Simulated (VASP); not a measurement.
# GaAs (F-43m) in VASP: vibrations by perturbation theory with LDA

Aim: the vibrations by perturbation theory of GaAs with LDA.

Program: VASP 6.6.1. These are calculated values, not measurements. Logs are shortened: lines on timing, memory, paths and dates and some standing lists are left out, and cuts for length are marked.

## Step 1: The cell of the first run

Symmetry: F-43m, No. 216, cubic system. The conventional cell has a = 5.654 Å, b = 5.654 Å, c = 5.654 Å, α = 90.00°, β = 90.00°, γ = 90.00°. Ga (site symmetry -43m) has 4 As at 2.45 Å within 3.2 Å. As (site symmetry -43m) has 4 Ga at 2.45 Å within 3.2 Å.

## Step 2: Vibrations by perturbation theory, LDA

INCAR reads:

```
PREC = Accurate
ENCUT = 500
EDIFF = 1E-8
ISMEAR = 0
SIGMA = 0.01
LREAL = F
LASPH = T
NELM = 120
ALGO = Normal
ISIF = 2
LWAVE = F
LCHARG = T
GGA = CA
IBRION = 8
NSW = 1
GGA_COMPAT = F
```

KPOINTS reads:

```
Automatic mesh
0
Gamma
  8 8 8
```

POSCAR reads:

```
GaAs
1.0
    0.0000000000      2.8268500000      2.8268500000
    2.8268500000      0.0000000000      2.8268500000
    2.8268500000      2.8268500000      0.0000000000
Ga As
1 1
Direct
    0.0000000000      0.0000000000      0.0000000000
    0.2500000000      0.2500000000      0.2500000000
```

Potentials or basis: VASP PAW LDA potentials, release 64 (Ga_d, As).

Launch:

```sh
> cat potpaw_LDA.64/Ga_d/POTCAR potpaw_LDA.64/As/POTCAR > POTCAR
> mpirun -np 1 vasp_std > vasp.out
```

OUTCAR:

```text
PREC = Accurate
   ENCUT = 500
   EDIFF = 1E-8
   ISMEAR = 0
   LREAL = F
   LASPH = T
   NELM = 120
   ISIF = 2
   GGA = CA
   IBRION = 8
   NSW = 1

 ion  position               nearest neighbor table
   1  0.000  0.000  0.000-   2 2.45   2 2.45   2 2.45   2 2.45
   2  0.250  0.250  0.250-   1 2.45   1 2.45   1 2.45   1 2.45

  LATTYP: Found a face centered cubic cell.
 ALAT       =     5.6537000000

  Lattice vectors:

 A1 = (   0.0000000000,   2.8268500000,   2.8268500000)
 A2 = (   2.8268500000,   0.0000000000,   2.8268500000)
 A3 = (   2.8268500000,   2.8268500000,   0.0000000000)

Analysis of symmetry for initial positions (statically):
=====================================================================
 Subroutine PRICEL returns:
 Original cell was already a primitive cell.

 Routine SETGRP: Setting up the symmetry group for a
 face centered cubic supercell.

 Subroutine GETGRP returns: Found 24 space group operations
 (whereof 24 operations were pure point group operations)
 out of a pool of 48 trial point group operations.

The static configuration has the point symmetry T_d .

Analysis of symmetry for dynamics (positions and initial velocities):
=====================================================================
 Subroutine PRICEL returns:
 Original cell was already a primitive cell.

 Routine SETGRP: Setting up the symmetry group for a
 face centered cubic supercell.

 Subroutine GETGRP returns: Found 24 space group operations
 (whereof 24 operations were pure point group operations)
 out of a pool of 48 trial point group operations.

The dynamic configuration has the point symmetry T_d .

 Subroutine INISYM returns: Found 24 space group operations
 (whereof 24 operations are pure point group operations),
 and found     1 'primitive' translations

----------------------------------------------------------------------------------------

                                     Primitive cell

  volume of cell :      45.1792

  direct lattice vectors                    reciprocal lattice vectors
     0.000000000  2.826850000  2.826850000    -0.176875321  0.176875321  0.176875321
     2.826850000  0.000000000  2.826850000     0.176875321 -0.176875321  0.176875321
     2.826850000  2.826850000  0.000000000     0.176875321  0.176875321 -0.176875321

  length of vectors
     3.997769609  3.997769609  3.997769609     0.306357042  0.306357042  0.306357042

  position of ions in fractional coordinates (direct lattice)
     0.000000000  0.000000000  0.000000000
     0.250000000  0.250000000  0.250000000

  ion indices of the primitive-cell ions
   primitive index   ion index
                 1           1
                 2           2

----------------------------------------------------------------------------------------

 KPOINTS: Automatic mesh

Automatic generation of k-mesh.
 Grid dimensions read from file:
 generate k-points for:    8    8    8

 Generating k-lattice:

  Cartesian coordinates                     Fractional coordinates (reciprocal lattice)
    -0.022109415  0.022109415  0.022109415     0.125000000  0.000000000  0.000000000
     0.022109415 -0.022109415  0.022109415     0.000000000  0.125000000  0.000000000
     0.022109415  0.022109415 -0.022109415     0.000000000  0.000000000  0.125000000

  Length of vectors
     0.038294630  0.038294630  0.038294630

  Shift w.r.t. Gamma in fractional coordinates (k-lattice)
     0.000000000  0.000000000  0.000000000

 Subroutine IBZKPT returns following result:
 ===========================================

 Found     29 irreducible k-points:

 Following reciprocal coordinates:
[... 74 lines left out ...]
   LRPA    =     F    only Hartree local field effects (RPA)
 non-spin polarized calculation
 Gauss-broadening in eV      SIGMA  =   0.01
  energy-cutoff  :      500.00
  volume of cell :       45.18
 maximum number of plane-waves:      1174
 NGX is ok and might be reduce to    30

--------------------------------------- Ionic step        1  -------------------------------------------

 number of electron      17.9999995 magnetization

 Free energy of the ion-electron system (eV)
  ---------------------------------------------------
  ext. energy  EPLUGINS =         0.00000000
  ---------------------------------------------------
  free energy    TOTEN  =        -9.63168263 eV

  energy without entropy =       -9.63168263  energy(sigma->0) =       -9.63168263

 E-fermi :   3.9013     XC(G=0):  -9.9119

 val. band max:        3.8023722130   @ k =   0.0000   0.0000   0.0000
 cond. band min:       4.1335857067   @ k =   0.0000   0.0000   0.0000
 fundamental gap:      0.3312134937
 Fermi energy:         3.9013356899

 k-point     1 :       0.0000    0.0000    0.0000
  band No.  band energies     occupation
      1     -11.1282      2.00000
      2     -11.1282      2.00000
      3     -11.1282      2.00000
      4     -11.0502      2.00000
      5     -11.0502      2.00000
      6      -8.9621      2.00000
      7       3.8024      2.00000
      8       3.8024      2.00000
      9       3.8024      2.00000
     10       4.1336      0.00000
     11       7.4745      0.00000
     12       7.4745      0.00000
     13       7.4745      0.00000
[... 354 lines left out ...]
  band No.  band energies     occupation
      1     -11.2130      2.00000
      2     -11.1040      2.00000
      3     -11.0963      2.00000
      4     -11.0546      2.00000
      5     -11.0468      2.00000
      6      -6.8556      2.00000
      7      -2.7386      2.00000
      8       0.5402      2.00000
      9       1.8506      2.00000
     10       6.7314      0.00000
     11       7.8735      0.00000
     12      10.0717      0.00000
     13      11.3792      0.00000

 [... further k-points ...]
[... 5 lines left out ...]
  --------------------------------------------------------------------------------------
  -------------------------------------------------------------------------------------
  Total       -0.4592724     -0.4592724     -0.4592724      0.0000000     -0.0000000      0.0000000
  in kB      -16.2870563    -16.2870563    -16.2870563      0.0000000     -0.0000000      0.0000000
  external PRESSURE =     -16.2870563 kB  Pullay stress =       0.0000000 kB

 VOLUME and BASIS-vectors are now :
 -----------------------------------------------------------------------------
  energy-cutoff  :      500.00
  volume of cell :       45.18
      direct lattice vectors                 reciprocal lattice vectors
     0.000000000  2.826850000  2.826850000    -0.176875321  0.176875321  0.176875321
     2.826850000  0.000000000  2.826850000     0.176875321 -0.176875321  0.176875321
     2.826850000  2.826850000  0.000000000     0.176875321  0.176875321 -0.176875321

 POSITION                                       TOTAL-FORCE (eV/Angst)
 -----------------------------------------------------------------------------------
      0.00000      0.00000      0.00000         0.000000      0.000000      0.000000
      1.41342      1.41342      1.41342        -0.000000     -0.000000     -0.000000
 -----------------------------------------------------------------------------------
    total drift:                               -0.000000     -0.000000     -0.000000

  FREE ENERGIE OF THE ION-ELECTRON SYSTEM (eV)
  ---------------------------------------------------
  free  energy   TOTEN  =        -9.6316826295 eV

  energy  without entropy=       -9.6316826295  energy(sigma->0) =       -9.63168263

[... ionic steps 2 to 3 ...]

--------------------------------------- Ionic step        4  -------------------------------------------

------------------------ aborting loop because EDIFF is reached ----------------------------------------

[... ionic steps 5 to 6 ...]

--------------------------------------- Ionic step        7  -------------------------------------------

 Free energy of the ion-electron system (eV)
  ---------------------------------------------------
  ---------------------------------------------------
  free energy    TOTEN  =        -0.04453805 eV

  energy without entropy =       -0.04453805

------------------------ aborting loop because EDIFF is reached ----------------------------------------

 INTERNAL STRAIN TENSOR  FOR ION    2  DIRECTION 1   (eV/Angst):
 -----------------------------------------------------------------------------
     0.01412  0.00000  0.00000
     0.00000 -0.00517 -6.41670
     0.00000 -6.41670 -0.00517

 INTERNAL STRAIN TENSOR FOR ION    2 for displacements in x,y,z  (eV/Angst):
          X           Y           Z          XY          YZ          ZX
  --------------------------------------------------------------------------------
  x     0.00000    -0.00000    -0.00000     0.00000    -6.41670     0.00000
  y    -0.00000     0.00000    -0.00000     0.00000     0.00000    -6.41670
  z    -0.00000    -0.00000     0.00000    -6.41670     0.00000     0.00000

 SECOND DERIVATIVES (NOT SYMMETRIZED)
 ------------------------------------
               1X          1Y          1Z          2X          2Y          2Z
  1X    -9.068186    0.000000    0.000000    9.068186    0.000000    0.000000
  1Y     0.000000   -9.068186    0.000000    0.000000    9.068186    0.000000
  1Z     0.000000    0.000000   -9.068186    0.000000    0.000000    9.068186
  2X     9.118191    0.000000    0.000000   -9.118191    0.000000    0.000000
  2Y     0.000000    9.118191    0.000000    0.000000   -9.118191    0.000000
  2Z     0.000000    0.000000    9.118191    0.000000    0.000000   -9.118191

 Eigenvectors and eigenvalues of the dynamical matrix
 ----------------------------------------------------

   1 f  =    7.844166 THz    49.286349 2PiTHz  261.653214 cm-1    32.440849 meV
             X         Y         Z           dx          dy          dz
      0.000000  0.000000  0.000000     0.000000    0.718748    0.000000
      1.413425  1.413425  1.413425     0.000000   -0.695271    0.000000
[... 21 lines left out ...]
   6 f/i=    0.010778 THz     0.067721 2PiTHz    0.359519 cm-1     0.044575 meV
             X         Y         Z           dx          dy          dz
      0.000000  0.000000  0.000000     0.000000    0.000000   -0.695271
      1.413425  1.413425  1.413425     0.000000    0.000000   -0.718748

--------------------------------------------------------------------------------------------------------

 ELASTIC MODULI CONTR FROM IONIC RELAXATION (kBar)
 Direction    XX          YY          ZZ          XY          YZ          ZX
 --------------------------------------------------------------------------------
 XX          -0.0000      0.0000     -0.0000      0.0000      0.0000     -0.0000
 YY           0.0000     -0.0000      0.0000      0.0000     -0.0000      0.0000
 ZZ          -0.0000      0.0000     -0.0000      0.0000     -0.0000     -0.0000
 XY           0.0000      0.0000      0.0000   -158.4469     -0.0000      0.0000
 YZ           0.0000     -0.0000     -0.0000     -0.0000   -158.4469     -0.0000
 ZX          -0.0000      0.0000     -0.0000      0.0000     -0.0000   -158.4469
 --------------------------------------------------------------------------------
```

It took 5 min on 1 thread of Intel Xeon (Emerald Rapids), shared host; peak memory 0.27 GiB.

Results:

```yaml
Highest_phonon_frequency_at_Γ_LO-TO_splitting_left_out: 262 cm⁻¹
```

Phonon frequencies in cm⁻¹ (negative: imaginary):
```tsv
q point	frequencies
(0.000, 0.000, 0.000)	0 0 0 262 262 262
```

Caveat: the cell stands under pressure or tension, which shifts response properties.
